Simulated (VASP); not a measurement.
# BPd4 (Pmm2) in VASP: single point with LDA

Aim: the single point of BPd4 with LDA.

Everything below comes from runs of VASP 6.6.1. Logs are shortened: lines on timing, memory, paths and dates and some standing lists are left out, and cuts for length are marked.

## (1) The cell of the first run

The structure is orthorhombic, space group Pmm2 (No. 25). Conventional cell: a = 2.892 Å, b = 4.365 Å, c = 5.856 Å, α = 90.00°, β = 90.00°, γ = 90.00°. B (site symmetry mm2) has 5 Pd at 1.96 to 2.18 Å within 2.6 Å. Pd (site symmetry mm2) has 2 B at 2.18 Å and 10 Pd at 2.89 to 3.07 Å within 3.1 Å. Pd (site symmetry mm2) has 12 Pd at 2.73 to 3.47 Å within 3.6 Å. Pd (site symmetry mm2) has 2 B at 2.03 Å and 10 Pd at 2.77 to 2.99 Å within 3.0 Å. Pd (site symmetry mm2) has 1 B at 1.96 Å within 2.6 Å.

## (2) Single point, LDA

INCAR reads:

```
SYSTEM = BPd4
ALGO = Normal ; EDIFF = 1E-6
ENCUT = 500 ; GGA_COMPAT = .FALSE.
ISIF = 2 ; ISMEAR = 1
LASPH = .TRUE. ; LCHARG = .FALSE.
LREAL = .FALSE. ; LWAVE = .FALSE.
NBANDS = 30 ; NELM = 120
PREC = Accurate ; SIGMA = 0.1
```

KPOINTS reads:

```
k-points
0
G
  8 5 4
  0 0 0
```

POSCAR reads:

```
BPd4
1.0
    2.8920300000      0.0000000000      0.0000000000
    0.0000000000      4.3650080000      0.0000000000
    0.0000000000      0.0000000000      5.8563150000
B Pd
1 4
Direct
    0.5000000000      0.0000000000      0.8632270000
    0.5000000000      0.5000000000      0.8675610000
    0.0000000000      0.5000000000      0.3291640000
    0.0000000000      0.0000000000      0.6194700000
    0.5000000000      0.0000000000      0.1975780000
```

Potentials or basis: VASP PAW LDA potentials, release 64 (B, Pd).

Command:

```bash
$ cat potpaw_LDA.64/B/POTCAR potpaw_LDA.64/Pd/POTCAR > POTCAR
$ mpirun -np 1 vasp_std > vasp.out
```

OUTCAR:

```text
SYSTEM = BPd4
   EDIFF = 1E-6
   ENCUT = 500
   ISIF = 2
   ISMEAR = 1
   LASPH = .TRUE.
   LREAL = .FALSE.
   NELM = 120
   PREC = Accurate

 ion  position               nearest neighbor table
   1  0.500  0.000  0.863-   5 1.96   4 2.03   4 2.03   2 2.18   2 2.18
   2  0.500  0.500  0.868-   1 2.18   1 2.18   5 2.92   5 2.92   4 2.99   4 2.99   4 2.99   4 2.99
                             3 3.07   3 3.07
   3  0.000  0.500  0.329-   5 2.73   5 2.73   5 2.73   5 2.73   4 2.77   4 2.77   2 3.07   2 3.07

   4  0.000  0.000  0.619-   1 2.03   1 2.03   3 2.77   3 2.77   5 2.86   5 2.86   2 2.99   2 2.99
                             2 2.99   2 2.99
   5  0.500  0.000  0.198-   1 1.96   3 2.73   3 2.73   3 2.73   3 2.73   4 2.86   4 2.86   2 2.92
                             2 2.92

  LATTYP: Found a simple orthorhombic cell.
 ALAT       =     2.8920300000
 B/A-ratio  =     1.5093232090
 C/A-ratio  =     2.0249841807

  Lattice vectors:

 A1 = (   2.8920300000,   0.0000000000,   0.0000000000)
 A2 = (   0.0000000000,   4.3650080000,   0.0000000000)
 A3 = (   0.0000000000,   0.0000000000,   5.8563150000)

Analysis of symmetry for initial positions (statically):
=====================================================================
 Subroutine PRICEL returns:
 Original cell was already a primitive cell.

 Routine SETGRP: Setting up the symmetry group for a
 simple orthorhombic supercell.

 Subroutine GETGRP returns: Found  4 space group operations
 (whereof  4 operations were pure point group operations)
 out of a pool of  8 trial point group operations.

The static configuration has the point symmetry C_2v.

Analysis of symmetry for dynamics (positions and initial velocities):
=====================================================================
 Subroutine PRICEL returns:
 Original cell was already a primitive cell.

 Routine SETGRP: Setting up the symmetry group for a
 simple orthorhombic supercell.

 Subroutine GETGRP returns: Found  4 space group operations
 (whereof  4 operations were pure point group operations)
 out of a pool of  8 trial point group operations.

The dynamic configuration has the point symmetry C_2v.

 Subroutine INISYM returns: Found  4 space group operations
 (whereof  4 operations are pure point group operations),
 and found     1 'primitive' translations

----------------------------------------------------------------------------------------

                                     Primitive cell

  volume of cell :      73.9286

  direct lattice vectors                    reciprocal lattice vectors
     2.892030000  0.000000000  0.000000000     0.345777879  0.000000000  0.000000000
     0.000000000  4.365008000  0.000000000     0.000000000  0.229094655  0.000000000
     0.000000000  0.000000000  5.856315000     0.000000000  0.000000000  0.170755842

  length of vectors
     2.892030000  4.365008000  5.856315000     0.345777879  0.229094655  0.170755842

  position of ions in fractional coordinates (direct lattice)
     0.500000000  0.000000000  0.863227000
     0.500000000  0.500000000  0.867561000
     0.000000000  0.500000000  0.329164000
     0.000000000  0.000000000  0.619470000
     0.500000000  0.000000000  0.197578000

  ion indices of the primitive-cell ions
   primitive index   ion index
                 1           1
                 2           2
                 3           3
                 4           4
                 5           5

----------------------------------------------------------------------------------------

 KPOINTS: k-points

Automatic generation of k-mesh.
 Grid dimensions read from file:
 generate k-points for:    8    5    4

 Generating k-lattice:

  Cartesian coordinates                     Fractional coordinates (reciprocal lattice)
     0.043222235  0.000000000  0.000000000     0.125000000  0.000000000  0.000000000
     0.000000000  0.045818931  0.000000000     0.000000000  0.200000000  0.000000000
     0.000000000  0.000000000  0.042688961     0.000000000  0.000000000  0.250000000

  Length of vectors
     0.043222235  0.045818931  0.042688961

  Shift w.r.t. Gamma in fractional coordinates (k-lattice)
     0.000000000  0.000000000  0.000000000

 Subroutine IBZKPT returns following result:
 ===========================================

 Found     45 irreducible k-points:

 Following reciprocal coordinates:
            Coordinates               Weight
  0.000000  0.000000  0.000000      1.000000
  0.125000  0.000000  0.000000      2.000000
  0.250000  0.000000  0.000000      2.000000
  0.375000  0.000000  0.000000      2.000000
  0.500000  0.000000  0.000000      1.000000
  0.000000  0.200000  0.000000      2.000000
[... 16 lines left out ...]
  0.250000  0.200000  0.250000      8.000000
  0.375000  0.200000  0.250000      8.000000
 [... further k-points ...]
   k-points           NKPTS =     45   k-points in BZ     NKDIM =     45   number of bands    NBANDS=     30
   number of dos      NEDOS =    301   number of ions     NIONS =      5
   total plane-waves  NPLWV =  36864
   dimension x,y,z NGX =    24 NGY =   32 NGZ =   48
   dimension x,y,z NGXF=    48 NGYF=   64 NGZF=   96
   ions per type =               1   4
   NGX,Y,Z   is equivalent  to a cutoff of  13.80, 12.19, 13.63 a.u.
   NGXF,Y,Z  is equivalent  to a cutoff of  27.59, 24.38, 27.25 a.u.
 SYSTEM =  BPd4
   PREC   = accura    normal or accurate (medium, high low for compatibility)
   ISTART =      0    job   : 0-new  1-cont  2-samecut
   ICHARG =      2    charge: 1-file 2-atom 10-const
   ISPIN  =      1    spin polarized calculation?
   LNONCOLLINEAR =      F non collinear calculations
   LSORBIT =      F    spin-orbit coupling
   LASPH  =      T    aspherical Exc in radial PAW
   ENCUT  =  500.0 eV  36.75 Ry    6.06 a.u.   5.27  7.96 10.68*2*pi/ulx,y,z
   NELM   =    120;   NELMIN=  2; NELMDL= -5     # of ELM steps
   EDIFF  = 0.1E-05   stopping-criterion for ELM
   LREAL  =      F    real-space projection
   EDIFFG = 0.1E-04   stopping-criterion for IOM
   NSW    =      0    number of steps for IOM
   IBRION =     -1    ionic relax: 0-MD 1-quasi-New 2-CG
   NFREE  =      0    steps in history (QN), initial steepest desc. (CG)
   ISIF   =      2    stress and relaxation
   ISYM   =      2    0-nonsym 1-usesym 2-fastsym
   POTIM  = 0.5000    time-step for ionic-motion
   TEBEG  =    0.0;   TEEND  =   0.0 temperature during run
   PSTRESS=    0.0 pullay stress
   NELECT =      43.0000    total number of electrons
   NUPDOWN=      -1.0000    fix difference up-down
   EMIN   =  10.00;   EMAX   =-10.00  energy-range for DOS
   EFERMI =   0.00;   METHOD = LEGACY
   ISMEAR =     1;   SIGMA  =   0.10  broadening in eV -4-tet -1-fermi 0-gaus
   EFERMI_NEDOS =   21; number of points for ismear=-14 and -15
   IALGO  =     38    algorithm
   IMIX   =      4    mixing-type and parameters
     AMIX     =   0.40;   BMIX     =  1.00
     AMIX_MAG =   1.60;   BMIX_MAG =  1.00
  volume/ion in A,a.u.               =      14.79        99.78
  Fermi-wavevector in a.u.,A,eV,Ry     =   1.366554  2.582413 25.408481  1.867471
  Thomas-Fermi vector in A             =   2.492685
   LORBIT       =      0    0 simple, 1 ext, 2 COOP (PROOUT), +10 PAW based schemes
   GGA     = CA    functional components
   LHFCALC =     F    Hartree Fock is set to
   AEXX    =    0.0000 exact exchange contribution
   IVDW    =     0    specifies the selected vdW correction
   LEPSILON=     F    determine dielectric tensor
   LRPA    =     F    only Hartree local field effects (RPA)
 non-spin polarized calculation
 Methfessel and Paxton  Order N= 1 SIGMA  =   0.10
  energy-cutoff  :      500.00
  volume of cell :       73.93
 maximum number of plane-waves:      1900
 NGX is ok and might be reduce to    24

 number of electron      42.9999999 magnetization

 Free energy of the ion-electron system (eV)
  ---------------------------------------------------
  ext. energy  EPLUGINS =         0.00000000
  ---------------------------------------------------
  free energy    TOTEN  =       -32.99323419 eV

  energy without entropy =      -32.99156979  energy(sigma->0) =      -32.99267939

 E-fermi :   7.8295     XC(G=0): -12.6239

 val. band max:        7.7999317327   @ k =   0.1250   0.0000   0.5000
 cond. band min:       7.8415168807   @ k =   0.2500   0.2000   0.2500
 fundamental gap:      0.0415851479
 Fermi energy:         7.8294852279

 k-point     1 :       0.0000    0.0000    0.0000
  band No.  band energies     occupation
      1      -1.5821      2.00000
      2       2.3419      2.00000
      3       2.5612      2.00000
      4       3.2605      2.00000
      5       3.2931      2.00000
      6       3.8356      2.00000
[... 22 lines left out ...]
     29      16.4649      0.00000
     30      17.6040      0.00000

 k-point     2 :       0.1250    0.0000    0.0000
  band No.  band energies     occupation
      1      -1.3801      2.00000
      2       2.4932      2.00000
      3       2.8125      2.00000
      4       3.3046      2.00000
      5       3.4355      2.00000
      6       3.7687      2.00000
[... 22 lines left out ...]
     29      16.6679      0.00000
     30      17.8687      0.00000

 k-point     3 :       0.2500    0.0000    0.0000
  band No.  band energies     occupation
      1      -0.8680      2.00000
      2       2.5130      2.00000
      3       3.2733      2.00000
      4       3.3987      2.00000
      5       3.6236      2.00000
      6       3.8942      2.00000
[... 22 lines left out ...]
     29      17.0870      0.00000
     30      17.3444      0.00000

 k-point     4 :       0.3750    0.0000    0.0000
  band No.  band energies     occupation
      1      -0.3256      2.00000
      2       2.4460      2.00000
      3       3.3474      2.00000
      4       3.3945      2.00000
      5       3.5939      2.00000
      6       3.6710      2.00000
[... 616 lines left out ...]
     29      17.3386      0.00000
     30      18.6052      0.00000

 k-point    23 :       0.2500    0.2000    0.2500
  band No.  band energies     occupation
      1      -0.5756      2.00000
      2       2.5165      2.00000
      3       3.0586      2.00000
      4       3.2998      2.00000
      5       3.6393      2.00000
      6       3.8639      2.00000
[... 22 lines left out ...]
     29      17.0271      0.00000
     30      17.8700      0.00000

 k-point    24 :       0.3750    0.2000    0.2500
  band No.  band energies     occupation
      1      -0.1433      2.00000
      2       2.3661      2.00000
      3       2.9643      2.00000
      4       3.3063      2.00000
      5       3.7812      2.00000
      6       3.8424      2.00000
[... 22 lines left out ...]
     29      16.6188      0.00000
     30      17.3944      0.00000

 [... further k-points ...]

------------------------ aborting loop because EDIFF is reached ----------------------------------------

  FORCE on cell =-STRESS in cart. coord.  units (eV):
  Direction    XX          YY          ZZ          XY          YZ          ZX
  --------------------------------------------------------------------------------------
  -------------------------------------------------------------------------------------
  Total       -5.8020578     -6.1045288     -5.7858737      0.0000000      0.0000000      0.0000000
  in kB     -125.7420013   -132.2971417   -125.3912594      0.0000000      0.0000000      0.0000000
  external PRESSURE =    -127.8101341 kB  Pullay stress =       0.0000000 kB

 VOLUME and BASIS-vectors are now :
 -----------------------------------------------------------------------------
  energy-cutoff  :      500.00
  volume of cell :       73.93
      direct lattice vectors                 reciprocal lattice vectors
     2.892030000  0.000000000  0.000000000     0.345777879  0.000000000  0.000000000
     0.000000000  4.365008000  0.000000000     0.000000000  0.229094655  0.000000000
     0.000000000  0.000000000  5.856315000     0.000000000  0.000000000  0.170755842

 POSITION                                       TOTAL-FORCE (eV/Angst)
 -----------------------------------------------------------------------------------
      1.44602      0.00000      5.05533         0.000000      0.000000      0.051356
      1.44602      2.18250      5.08071         0.000000      0.000000      0.207093
      0.00000      2.18250      1.92769         0.000000      0.000000     -0.079651
      0.00000      0.00000      3.62781         0.000000      0.000000      0.044402
      1.44602      0.00000      1.15708         0.000000      0.000000     -0.223200
 -----------------------------------------------------------------------------------
    total drift:                                0.000000     -0.000000     -0.000100

  FREE ENERGIE OF THE ION-ELECTRON SYSTEM (eV)
  ---------------------------------------------------
  free  energy   TOTEN  =       -32.9932341913 eV

  energy  without entropy=      -32.9915697919  energy(sigma->0) =      -32.99267939
```

Wall time 50 s (1 thread of Intel Xeon 8481C, shared host); peak memory 0.21 GiB.

What came out:

| Property | Result |
| --- | --- |
| Free energy | -32.9932 eV |
| Pressure | -12.8 GPa |
| Largest force | 0.223 eV/Å |
| Band gap on the k mesh | zero (an odd number of electrons rules out a gap without spin polarisation) |

Forces in eV/Å, atoms in the order of the input:
```
B    0.000  0.000  0.051
Pd   0.000  0.000  0.207
Pd   0.000  0.000 -0.080
Pd   0.000  0.000  0.044
Pd   0.000  0.000 -0.223
```

Stress tensor (GPa, compression positive):
```
-12.57   0.00   0.00
  0.00 -13.23   0.00
  0.00   0.00 -12.54
```

Caveat: the cell stands under tension.

The gap in the log of VASP goes by the Fermi energy; the results here count the filled bands.